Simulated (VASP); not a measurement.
HfTa2: single point with PBEsol

Crystal: HfTa2.

```
Ta Hf
1.0
     0.00000    3.82889    3.82889
     3.82889    0.00000    3.82889
     3.82889    3.82889    0.00000
Ta Hf
4 2
Direct
  0.62500 0.62500 0.62500
  0.12500 0.62500 0.62500
  0.62500 0.62500 0.12500
  0.62500 0.12500 0.62500
  0.00000 0.00000 0.00000
  0.25000 0.25000 0.25000
```

```json
{
 "Program": "VASP 6.6.1",
 "Task": "single point",
 "Functional": "PBEsol",
 "Potentials or basis": "VASP PAW PBE potentials, release 64 (Ta_pv, Hf_pv)",
 "Cutoff": "500 eV",
 "k mesh": "4 × 4 × 4",
 "Occupations": "tetrahedron",
 "Spin": "no spin polarisation"
}
```

```json
{
  "Pressure": "6.0 GPa",
  "Band gap on the k mesh": "zero (bands 32 and 33 overlap by 0.85 eV)"
}
```

Levels at points of the mesh, in eV from the Fermi level:
```tsv
k point	band 29	band 30	band 31	band 32	band 33	band 34	band 35	band 36
(0.00, 0.00, 0.00)	-0.01	-0.01	0.68	0.68	0.68	2.24	2.24	2.24
(0.50, 0.00, 0.00)	-0.44	-0.44	-0.44	-0.09	-0.09	0.00	2.16	2.16
(0.50, 0.50, 0.00)	-0.65	-0.65	-0.30	-0.30	-0.17	-0.17	0.97	0.97
```

Wall time 84 s on 1 thread of Intel Xeon 8481C (shared host), peak memory 0.25 GiB.

Caveat: the cell stands under pressure; the PAW data sets were made with another functional, which shifts forces and pressure a little; spin-orbit coupling is left out, which moves the levels of the heavy elements; tetrahedron occupations give inexact forces and stress in metals.
